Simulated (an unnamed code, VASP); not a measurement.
## Two plane-wave programs on KBr

```
K Br
1.0
     0.00000    3.53944    3.29250
     3.53944    0.00000    3.29250
     3.53944    3.53944    0.00000
K Br
1 1
Direct
  0.00000 0.00000 0.00000
  0.50000 0.50000 0.50000
```

Change from the starting cell: strain +0.0750 x Voigt [1, 1, 0, 0, 0, 0], atoms carried along.

Alike in both runs: task single point; functional r2SCAN; k mesh 6 × 6 × 6; occupations gaussian, width 0.05 eV; no spin polarisation.

|  | VASP | unnamed code |
| --- | --- | --- |
| version | VASP 6.6.1 | unnamed code |
| potentials or method | VASP PAW PBE potentials, release 64 (K_sv, Br) | scalar-relativistic, plane waves, PAW |
| plane-wave cutoff (eV) | 520 | 500 |
| valence electrons in the cell | 16 | 16 |

VASP gave:

- gap on the k mesh at the Fermi level (eV): 4.71
- least direct gap on the mesh (eV): 4.71
- pressure (GPa): -1.4
- traceless stress, the component that is largest in VASP (GPa): 0.91

Estimate the unnamed code's values.

gap on the k mesh at the Fermi level (eV): 4.71; least direct gap on the mesh (eV): 4.71; pressure (GPa): -1.4; traceless stress, the component that is largest in VASP (GPa): 0.90.

VASP's potentials were made for PBE, not for r2SCAN.

Cost of the runs:

|  | VASP | unnamed code |
| --- | --- | --- |
| wall time | not given | 6.4 s |
| run on | 1 core | 1 thread |
| processor | AMD EPYC 9R45 (Zen 5) | Arm Neoverse V1 |
| launch command | `mpirun -np 1 vasp_std > vasp.out` | `dft run input.yaml --threads 1 --pin off --max-ram 2560MiB --backend cpu --events-out ev --progress --plain --runs-dir out` |

Each time is that of a single run on a shared host, so it is rough. A run may also have computed things that aren't shown. The unnamed code was a development build. These times show the scale of the cost.
